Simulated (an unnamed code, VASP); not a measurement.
# C16SO31: VASP beside the unnamed code

```
C S O
1.0
     8.45443    0.00000    0.00000
     0.00000    8.45443    0.00000
     0.00000    0.00000    9.37554
C S O
16 1 31
Cartesian
  2.3745 1.8527 2.3439
  2.1201 2.1072 7.0317
  2.0997 6.4516 2.3439
  2.1216 6.3523 7.0317
  6.2300 2.1275 2.3439
  6.3293 2.1056 7.0317
  6.3990 6.2826 2.3439
  6.3060 6.3756 7.0317
  -0.0516 -0.0462 -0.0506
  -0.0516 -0.0462 4.7383
  -0.0387 4.2659 -0.1268
  -0.0387 4.2659 4.8146
  4.2348 -0.0076 -0.0508
  4.2348 -0.0076 4.7386
  4.2734 4.2788 -0.0506
  4.2734 4.2788 4.7383
  1.2770 2.9502 2.3439
  1.2942 2.9330 7.0317
  1.2241 7.2257 2.3439
  1.2833 7.1652 7.0317
  5.4560 3.0031 2.3439
  5.5165 2.9439 7.0317
  5.5741 7.1076 2.3439
  5.4806 7.2011 7.0317
  3.2013 1.0259 2.3439
  2.9457 1.2815 7.0317
  2.9663 5.6689 2.3439
  2.9589 5.5381 7.0317
  7.0127 1.2609 2.3439
  7.1435 1.2683 7.0317
  7.2260 5.4556 2.3439
  7.1317 5.5499 7.0317
  0.7826 0.7691 -0.0919
  0.7826 0.7691 4.7797
  0.7885 5.0910 -0.1182
  0.7885 5.0910 4.8059
  5.0596 0.8194 -0.0511
  5.0596 0.8194 4.7388
  5.0898 5.1139 -0.0071
  5.0898 5.1139 4.6948
  3.4581 3.4446 -0.0919
  3.4581 3.4446 4.7797
  3.4078 7.6221 -0.0511
  3.4078 7.6221 4.7388
  7.5907 3.4387 -0.1182
  7.5907 3.4387 4.8059
  7.5677 7.5918 -0.0071
  7.5677 7.5918 4.6948
```

Alike in both runs: functional PBE; k mesh 2 × 2 × 2; occupations fermi-dirac, width 0.01 eV; no spin polarisation.

The unnamed code relaxed the structure, and its values are those at the end. VASP's run is a single point on that final structure, the one shown.

|  | VASP | unnamed code |
| --- | --- | --- |
| version | VASP 6.6.1 | unnamed code |
| potentials or method | VASP PAW PBE potentials, release 64 (C, S, O) | plane-wave PAW, scalar-relativistic |
| plane-wave cutoff (eV) | 520 | 420 |
| valence electrons in the cell | 256 | 256 |

|  | VASP | unnamed code | unnamed code less VASP |
| --- | --- | --- | --- |
| gap on the k mesh at the Fermi level (eV) | 5.05 | 5.05 | +0.002 |
| pressure (GPa) | 4.1 | 2.6 | -1.49 |
| rms of the force components (eV/Å) | 0.306 | 0.008 | -0.2986 |

The unnamed code's warnings: stress scf threshold loose.

Time and hardware:

- unnamed code: 200 s of wall time on 1 thread of an Arm Neoverse V2, started by `dft run input.yaml --threads 1 --pin off --max-ram 3072MiB --backend cpu --events-out ev --progress --plain --runs-dir out`.

Each time is that of a single run on a shared host, so it is rough. The unnamed code's time covers its whole relaxation, of 6 steps. The unnamed code was a development build. These times show the scale of the cost.
